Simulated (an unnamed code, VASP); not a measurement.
HfH2 in VASP and in the unnamed code

Contents of INCAR:

```
PREC     = Accurate       # precision mode
ENCUT    = 520            # plane-wave cutoff, eV
EDIFF    = 1E-8           # SCF threshold, eV
ISMEAR   = -1             # smearing method
SIGMA    = 0.03           # smearing width, eV
LREAL    = False          # projectors in reciprocal space
LASPH    = True           # aspherical terms in the spheres
NELM     = 60             # most SCF steps
ALGO     = Normal         # electronic algorithm
ISIF     = 2              # what is computed and relaxed
LWAVE    = False          # write WAVECAR
LCHARG   = False          # write CHGCAR
LEFG     = True         
NBANDS   = 13             # bands
```

Contents of KPOINTS:

```
Automatic mesh
0
Gamma
  12 12 12
```

Contents of POSCAR:

```
HfH2
1.0
   -1.7447774511      1.7447774511      2.1877442393
    1.7447774511     -1.7447774511      2.1877442393
    1.7447774511      1.7447774511     -2.1877442393
Hf H
1 2
Direct
    0.0000000000      0.0000000000      0.0000000000
    0.7500000000      0.2500000000      0.5000000000
    0.2500000000      0.7500000000      0.5000000000
```

Input for the unnamed code:

```yaml
crystal:
  lattice:
    - [-1.7447774511, 1.7447774511, 2.1877442393]
    - [1.7447774511, -1.7447774511, 2.1877442393]
    - [1.7447774511, 1.7447774511, -2.1877442393]
  atoms:
    - { symbol: Hf, position: [0.0, 0.0, 0.0] }
    - { symbol: H, position: [0.75, 0.25, 0.5] }
    - { symbol: H, position: [0.25, 0.75, 0.5] }
kpoints:
  mp_grid: { grid: [12, 12, 12] }
scf:
  occupations: { method: fermi_dirac, width: 0.03 }
hamiltonian:
  xc: lda
  pseudopotentials: { kind: all_electron, datasets: crystal }
output:
  forces: true
  stress: true
  eigenvalues: true
  efg: { contact_densities: true }
```

Change from the starting cell: volume scaled by 1.01, crystal datasets.

Alike in both runs: task electric field gradients; functional LDA; k mesh 12 × 12 × 12; occupations fermi-dirac, width 0.03 eV; no spin polarisation.

|  | VASP | unnamed code |
| --- | --- | --- |
| version | VASP 6.6.1 | unnamed code |
| potentials or method | VASP PAW LDA potentials, release 64 (Hf_pv, H), cutoff 520 eV | all-electron PAW with datasets made for the crystal, scalar-relativistic |

```tsv
	VASP	unnamed code	unnamed code less VASP
pressure (GPa)	-9.8	-9.6	+0.18
traceless stress, the component that is largest in VASP (GPa)	-0.58	-0.60	-0.018
size of Vzz on the site where it differs most (V/Å²)	26.2	34.9	+8.74
```

LDA's correlation is that of Perdew and Zunger in VASP and of Perdew and Wang (1992) in the unnamed code. The unnamed code ran all-electron here, and VASP with PAW potentials.

Spin-orbit coupling is off throughout.

Cost of the runs:

|  | VASP | unnamed code |
| --- | --- | --- |
| wall time | not given | 23 s |
| run on | 1 core | 1 thread |
| processor | Intel Xeon Platinum 8488C (Sapphire Rapids) | Arm Neoverse V2 |
| launch command | `mpirun -np 1 vasp_std > vasp.out` | `dft run input.yaml --threads 1 --pin off --max-ram 4096MiB --backend cpu --events-out ev --progress --plain --runs-dir out` |

Each run was timed once on a host shared with other jobs, which can slow it. A time includes anything else that the run computed. The unnamed code was a development build.
